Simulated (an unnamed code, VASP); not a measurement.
Two plane-wave programs on CdInAsS

```
Cd S In As
1.0
     4.12208    0.00000    0.00000
     0.00000    6.71709    0.00000
     0.00000    0.00000   14.76249
Cd S In As
4 4 4 4
Direct
  0.50000 0.99186 0.00214
  0.00000 0.48032 0.07646
  0.00000 0.98032 0.24604
  0.50000 0.49186 0.32036
  0.50000 0.61341 0.99753
  0.00000 0.10716 0.08599
  0.00000 0.60716 0.23651
  0.50000 0.11341 0.32498
  0.50000 0.00730 0.48991
  0.00000 0.52517 0.57833
  0.00000 0.02517 0.74417
  0.50000 0.50730 0.83259
  0.50000 0.62634 0.48413
  0.00000 0.14042 0.57559
  0.00000 0.64042 0.74691
  0.50000 0.12634 0.83837
```

Alike in both runs: functional PBEsol; k mesh 6 × 4 × 2; occupations gaussian, width 0.03 eV; no spin polarisation.

The unnamed code relaxed the structure, and its values are those at the end. VASP's run is a single point on that final structure, the one shown.

|  | VASP | unnamed code |
| --- | --- | --- |
| version | VASP 6.6.1 | unnamed code |
| potentials or method | VASP PAW PBE potentials, release 64 (Cd, S, In_d, As), cutoff 400 eV | scalar-relativistic, plane waves, PAW |
| valence electrons in the cell | 144 | 216 |

The unnamed code gave:

| Item | Value |
| --- | --- |
| gap on the k mesh at the Fermi level (eV) | 0.01 |
| least direct gap on the mesh (eV) | 0.06 |
| rms of the force components (eV/Å) | 0.002 |

Task: What did VASP give for the same quantities?

Result: gap on the k mesh at the Fermi level (eV): 0.01; least direct gap on the mesh (eV): 0.06; rms of the force components (eV/Å): 0.009.

VASP's potentials were made for PBE, not for PBEsol, and the unnamed code warns of the same on its side. The functional is the same, so the differences come from potentials, cutoffs and numerics. VASP's potentials hold 144 valence electrons a cell and the unnamed code's 216, so a difference there can come from the potentials and not from the codes. The unnamed code's warnings: structure snapped to symmetry.

Run times:

|  | unnamed code | VASP |
| --- | --- | --- |
| wall time | 144 s | not given |
| run on | 6 threads | 1 core |
| processor | Arm Neoverse V2 | Intel Xeon 8259CL |
| launch command | `dft run input.yaml --threads 6 --pin off --max-ram 17408MiB --backend cpu --events-out ev --progress --plain --runs-dir out` | `mpirun -np 1 vasp_std > vasp.out` |

Each run was timed once on a shared host, so it is rough. The unnamed code's time covers its whole relaxation, of 5 steps. The unnamed code was a development build.
